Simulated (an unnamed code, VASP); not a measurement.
One calculation of In4Sb3As, two programs

```
In Sb As
1.0
     4.61669    0.00000    0.00000
     0.00000    4.61669    0.00000
     0.00000    0.00000   13.02961
In Sb As
4 3 1
Direct
  0.50000 0.00000 0.88731
  0.00000 0.50000 0.11269
  0.50000 0.00000 0.37068
  0.00000 0.50000 0.62932
  0.00000 0.00000 0.24177
  0.50000 0.50000 0.50000
  0.00000 0.00000 0.75823
  0.50000 0.50000 0.00000
```

Alike in both runs: functional PBE; k mesh 8 × 8 × 4; occupations gaussian, width 0.1 eV; no spin polarisation.

The unnamed code relaxed the structure, and its values are those at the end. VASP's run is a single point on that final structure, the one shown.

|  | VASP | unnamed code |
| --- | --- | --- |
| version | VASP 6.6.1 | unnamed code |
| potentials or method | VASP PAW PBE potentials, release 64 (In_d, Sb, As) | scalar-relativistic, plane waves, PAW |
| plane-wave cutoff (eV) | 520 | 420 |
| valence electrons in the cell | 72 | 112 |

|  | VASP | unnamed code | unnamed code less VASP |
| --- | --- | --- | --- |
| gap on the k mesh at the Fermi level (eV) | none | none | - |
| pressure (GPa) | 0.0 | 0.0 | +0.01 |

A gap of «none» marks a metal or a gap that the smearing closes. VASP's potentials hold 72 valence electrons a cell and the unnamed code's 112, so a difference there can come from the potentials and not from the codes.

Neither program's run includes spin-orbit coupling.

Cost of the runs:

|  | unnamed code | VASP |
| --- | --- | --- |
| wall time | 6.9 min | not given |
| run on | 1 thread | 1 core |
| processor | Arm Neoverse V2 | Intel Xeon Platinum 8559C (Emerald Rapids) |
| launch command | `dft run input.yaml --threads 1 --pin off --max-ram 2560MiB --backend cpu --events-out ev --progress --plain --runs-dir out` | `mpirun -np 1 vasp_std > vasp.out` |

Each run was timed once on a shared host, so it is rough. The unnamed code's time covers its whole relaxation, of 5 steps. The unnamed code was a development build. These times show the scale of the cost.
